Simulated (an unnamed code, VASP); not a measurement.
# CuO: VASP beside the unnamed code

INCAR

```
PREC = Accurate
ENCUT = 820
EDIFF = 1E-7
ISMEAR = -1
SIGMA = 0.05
LREAL = False
LASPH = True
NELM = 120
ALGO = Normal
ISIF = 3
LWAVE = False
LCHARG = False
GGA = CA
IBRION = 2
NSW = 60
EDIFFG = -0.01
GGA_COMPAT = False
NELMIN = 4
```

The input KPOINTS:

```
Automatic mesh
0
Gamma
  10 10 5
```

Contents of POSCAR:

```
CuO
1.0
    2.3418500000     -1.7113000000      0.0000000000
    2.3418500000      1.7113000000      0.0000000000
   -0.8500274268      0.0000000000      5.0578693947
Cu O
2 2
Direct
    0.5000000000      0.0000000000      0.5000000000
    0.0000000000      0.5000000000      0.0000000000
    0.4184000000      0.5816000000      0.7500000000
    0.5816000000      0.4184000000      0.2500000000
```

input.yaml

```yaml
crystal:
  lattice:
    - [2.34185, -1.7113, 0.0]
    - [2.34185, 1.7113, 0.0]
    - [-0.8500274268, 0.0, 5.0578693947]
  atoms:
    - { symbol: Cu, position: [0.5, 0.0, 0.5] }
    - { symbol: Cu, position: [0.0, 0.5, 0.0] }
    - { symbol: O, position: [0.4184, 0.5816, 0.75] }
    - { symbol: O, position: [0.5816, 0.4184, 0.25] }
hamiltonian:
  xc: lda
  pseudopotentials: { kind: paw }
kpoints:
  mp_grid: { grid: [10, 10, 5] }
scf:
  occupations: { method: fermi_dirac, width: 0.05 }
output:
  forces: true
  stress: true
relax:
  f_tol: 0.01
  max_steps: 40
  cell: { stress_tol: 0.05 }
```

Alike in both runs: task relaxation of cell and atoms; functional LDA; k mesh 10 × 10 × 5; occupations fermi-dirac, width 0.05 eV; no spin polarisation.

|  | VASP | unnamed code |
| --- | --- | --- |
| version | VASP 6.6.1 | unnamed code |
| potentials or method | VASP PAW LDA potentials, release 64 (Cu_sv_GW, O) | unnamed-code PAW |
| plane-wave cutoff (eV) | 820 | 420 |
| valence electrons in the cell | 50 | 50 |

```csv
,VASP,unnamed code,unnamed code less VASP
relaxed volume (Å³/atom),10.15,10.27,+0.118
relaxed length of the cell vector where the two differ most in proportion (Å),5.056,5.042,-0.0137
```

LDA's correlation is that of Perdew and Zunger in VASP and of Perdew and Wang (1992) in the unnamed code.

Noted on the unnamed code's run: the plane-wave basis is chosen anew once the cell has moved, so the energies of steps on either side of that aren't comparable.

How long it took:

|  | VASP | unnamed code |
| --- | --- | --- |
| wall time | not given | 149 s |
| run on | 1 core | 2 threads |
| processor | Intel Xeon 6975P-C (Granite Rapids) | Intel Xeon at 2.5 GHz (Skylake/Cascade Lake) |
| launch command | `mpirun -np 1 vasp_std > vasp.out` | `dft run input.yaml --threads 2 --pin off --max-ram 5632MiB --backend cpu --events-out ev --progress --plain --runs-dir out` |

Each time is that of a single run on a shared host, so it is rough. The unnamed code's time covers its whole relaxation, of 20 steps. The unnamed code was a development build.
